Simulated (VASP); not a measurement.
Write the native input for VASP 6.6.1 that does the following.

- Task: single point
- Functional: PBEsol
- Potentials or basis: VASP PAW PBE potentials, release 64 (Pt, C)
- Cutoff: 520 eV
- k mesh: 10 × 7 × 1
- Occupations: gaussian, width 0.1 eV
- Spin: collinear spin
- Starting moments: [0.0, 0.0, 0.0, 0.0, 2.0] μB
- Dipole correction: yes
- Further INCAR settings: ALGO = Normal; EDIFF = 1e-06; NBANDS = 34; NELMDL = -8

The structure of Pt4C lies in POSCAR:

```
Pt4C
1.0
    2.7704032196      0.0000000000      0.0000000000
    0.0000000000      3.9179418064      0.0000000000
    0.0000000000      0.0000000000     21.0969749094
Pt C
4 1
Direct
    0.5000000000      0.5000000000      0.1896006426
    0.0000000000      0.0000000000      0.2552594214
    0.5000000000      0.5000000000      0.3256256435
    0.0000000000      0.0000000000      0.3837979115
    0.0000000000      0.5000000000      0.4013359710
```

The input as run:

INCAR

```
SYSTEM = Pt4C
PREC = Accurate ; ENCUT = 520
EDIFF = 1E-6 ; ISMEAR = 0
SIGMA = 0.1 ; LREAL = .FALSE.
LASPH = .TRUE. ; NELM = 200
ALGO = Normal ; ISIF = 2
LWAVE = .FALSE. ; LCHARG = .TRUE.
ISPIN = 2 ; MAGMOM = 0 0 0 0 2
LORBIT = 11 ; LMAXMIX = 4
LDIPOL = .TRUE. ; IDIPOL = 3
DIPOL = 0.5 0.5 0.311 ; GGA = PS
LELF = .TRUE. ; LVHAR = .TRUE.
LVACPOTAV = .TRUE. ; NBANDS = 34
GGA_COMPAT = .FALSE. ; NELMDL = -8
```

KPOINTS

```
regular mesh
0
G
  10 7 1
  0 0 0
```

Potentials or basis: VASP PAW PBE potentials, release 64 (Pt, C).

Run with:

```console
$ cat potpaw_PBE.64/Pt/POTCAR potpaw_PBE.64/C/POTCAR > POTCAR
$ mpirun -np 1 vasp_std > vasp.out
```

It gave:

* Largest force: 2.324 eV/Å
* Band gap on the k mesh: zero (filled and empty bands overlap)
* Net moment: 0.00 μB per cell
* Valence electrons inside the program's atomic spheres: Pt 9.01, 9.21, 9.55, 9.61; C 2.25

Caveat: the PAW data sets were made with another functional, which shifts forces and pressure a little; spin-orbit coupling is left out, which moves the levels of the heavy elements.

Wall time 21 min on 1 thread of Oxide Virtual Turin-like Processor (shared host), peak memory 0.55 GiB.
